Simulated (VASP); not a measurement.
YN, 4 atoms in the cell. Symmetry: P6_3/mmc, No. 194, hexagonal system. Conventional cell: a = 4.166 Å, b = 4.166 Å, c = 5.084 Å, α = 90.00°, β = 90.00°, γ = 120.00°. Y (site symmetry -6m2) has 5 N at 2.41 to 2.54 Å within 3.2 Å. N (site symmetry -6m2) has 5 Y at 2.41 to 2.54 Å within 3.2 Å.  This cell differs from its parent crystal: functional r2SCAN, strained.

```yaml
Program: VASP 6.6.1
Task: single point
Functional: r2SCAN
Potentials_or_basis: VASP PAW PBE potentials, release 64 (Y_sv, N)
Cutoff: 520 eV
k_mesh: 12 × 12 × 8
Occupations: gaussian, width 0.05 eV
Spin: no spin polarisation
Dipole_correction: no
Further_INCAR_settings: ALGO = Normal; EDIFF = 1e-06; NBANDS = 24
```

Potentials or basis: VASP PAW PBE potentials, release 64 (Y_sv, N).

Command:

```console
$ cat potpaw_PBE.64/Y_sv/POTCAR potpaw_PBE.64/N/POTCAR > POTCAR
$ cp INCAR.step1 INCAR
$ mpirun -np 1 vasp_std > vasp.out
$ cp INCAR.step2 INCAR
$ mpirun -np 1 vasp_std > vasp.out
```

Hardware: 1 thread of Intel(R) Xeon(R) 6975P-C (Granite Rapids) (shared host).

How long does it take, and how much memory?

Run time: 3.7 min on 1 thread of Intel(R) Xeon(R) 6975P-C (Granite Rapids) (shared host), peak memory 0.32 GiB. Counts: k points 95.
